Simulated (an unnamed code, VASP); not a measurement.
# Two plane-wave programs on Mo6CO

```
CELL_PARAMETERS angstrom
4.46958 0.00000 0.00000
-2.23479 3.87077 0.00000
0.00000 0.00000 22.25957
ATOMIC_POSITIONS crystal
Mo 0.66667 0.33333 0.17970
Mo 0.33333 0.66667 0.22068
Mo 0.00000 0.00000 0.26167
Mo 0.66667 0.33333 0.29905
Mo 0.33333 0.66667 0.33552
Mo 0.00000 0.00000 0.37106
C 0.16667 0.33333 0.45372
O 0.27262 0.54524 0.49057
```

Alike in both runs: task single point; functional PBE; k mesh 6 × 6 × 1; occupations gaussian, width 0.1 eV; no spin polarisation.

|  | VASP | unnamed code |
| --- | --- | --- |
| version | VASP 6.6.1 | unnamed code |
| potentials or method | VASP PAW PBE potentials, release 64 (Mo_sv, C_h, O_h) | scalar-relativistic, plane waves, PAW |
| plane-wave cutoff (eV) | 1000 | 420 |
| valence electrons in the cell | 94 | 94 |

```csv
,VASP,unnamed code,unnamed code less VASP
gap on the k mesh at the Fermi level (eV),0.02,0.02,0.000
least direct gap on the mesh (eV),0.06,0.06,0.000
rms of the force components (eV/Å),0.791,0.780,-0.0109
```

Atom by atom the forces differ by 0.020 eV/Å (rms over components). With one functional, cell and mesh, what is left measures potentials, basis and numerics. The unnamed code's warnings: xc potential rough in thin density.

Cost of the runs:

- unnamed code: 41 s of wall time on 2 threads of an Arm Neoverse N1, started by `dft run input.yaml --threads 2 --pin off --max-ram 6144MiB --backend cpu --events-out ev --progress --plain --runs-dir out`.

Each time is that of a single run on a shared host, so it is rough. A run may also have computed things that aren't shown. The unnamed code was a development build.
